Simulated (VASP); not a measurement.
Write the native input for VASP 6.6.1 that does the following.

| Item | Value |
| --- | --- |
| Task | single point |
| Functional | r2SCAN |
| Potentials or basis | VASP PAW PBE potentials, release 64 (Ba_sv, Ti_sv, O) |
| Cutoff | 520 eV |
| k mesh | 6 × 6 × 6 |
| Occupations | gaussian, width 0.01 eV |
| Spin | no spin polarisation |
| Hubbard terms | Ti d U = 5.0 eV |
| Dipole correction | no |
| Further INCAR settings | ALGO = Normal; EDIFF = 1e-06; NBANDS = 28 |

Crystal: BaTiO3.

```xyz
5
Lattice="2.8274 1.6324 2.3184 -2.8274 1.6324 2.3184 0.0000 -3.2648 2.3184" Properties=species:S:1:pos:R:3 pbc="T T T"
Ba    0.0000    0.0000    0.0000
Ti    0.0000    0.0000    3.3698
O     0.0000    1.6033    2.3988
O    -1.3885   -0.8017    2.3988
O     1.3885   -0.8017    2.3988
```

These files were run (other wordings do the same):

POSCAR

```
BaTiO3
1.0
    2.8273666100      1.6323808700      2.3183934900
   -2.8273666100      1.6323808700      2.3183934900
    0.0000000000     -3.2647617400      2.3183934900
Ba Ti O
1 1 3
Direct
    0.0000000000      0.0000000000      0.0000000000
    0.4845000003      0.4845000003      0.4845000003
    0.5086000008      0.5086000008      0.0175000010
    0.0175000007      0.5086000000      0.5086000018
    0.5086000000      0.0175000007      0.5086000018
```

INCAR.step1

```
  ALGO = Normal
  EDIFF = 1E-4
  ENCUT = 520
  GGA = PE
  ISMEAR = 0
  LASPH = T
  LCHARG = F
  LDAU = T
  LDAUJ = 0 0 0
  LDAUL = -1 2 -1
  LDAUTYPE = 2
  LDAUU = 0 5 0
  LMAXMIX = 4
  LREAL = F
  LWAVE = T
  NBANDS = 28
  NELM = 150
  PREC = Accurate
  SIGMA = 0.01
```

INCAR.step2

```
  ALGO = Normal
  EDIFF = 1E-6
  ENCUT = 520
  ISIF = 2
  ISMEAR = 0
  ISTART = 1
  LASPH = T
  LCHARG = F
  LDAU = T
  LDAUJ = 0 0 0
  LDAUL = -1 2 -1
  LDAUPRINT = 1
  LDAUTYPE = 2
  LDAUU = 0 5 0
  LMAXMIX = 4
  LMIXTAU = T
  LREAL = F
  LWAVE = F
  METAGGA = R2SCAN
  NBANDS = 28
  NELM = 150
  PREC = Accurate
  SIGMA = 0.01
```

KPOINTS

```
k-points
0
Gamma
  6 6 6
```

Potentials or basis: VASP PAW PBE potentials, release 64 (Ba_sv, Ti_sv, O).

Launch:

```sh
$ cat potpaw_PBE.64/Ba_sv/POTCAR potpaw_PBE.64/Ti_sv/POTCAR potpaw_PBE.64/O/POTCAR > POTCAR
$ cp INCAR.step1 INCAR
$ mpirun -np 1 vasp_std > vasp.out
$ cp INCAR.step2 INCAR
$ mpirun -np 1 vasp_std > vasp.out
```

It gave:

| Quantity | Value |
| --- | --- |
| Pressure | 8.5 GPa |
| Largest force | 1.655 eV/Å |
| Band gap on the k mesh | 3.38 eV (least direct gap 3.80 eV) |

Caveat: the cell stands under pressure; the PAW data sets were made with another functional, which shifts forces and pressure a little; spin-orbit coupling is left out, which moves the levels of the heavy elements.

It took 91 s on 1 thread of Intel(R) Xeon(R) 6975P-C (Granite Rapids) (shared host), peak memory 0.21 GiB.
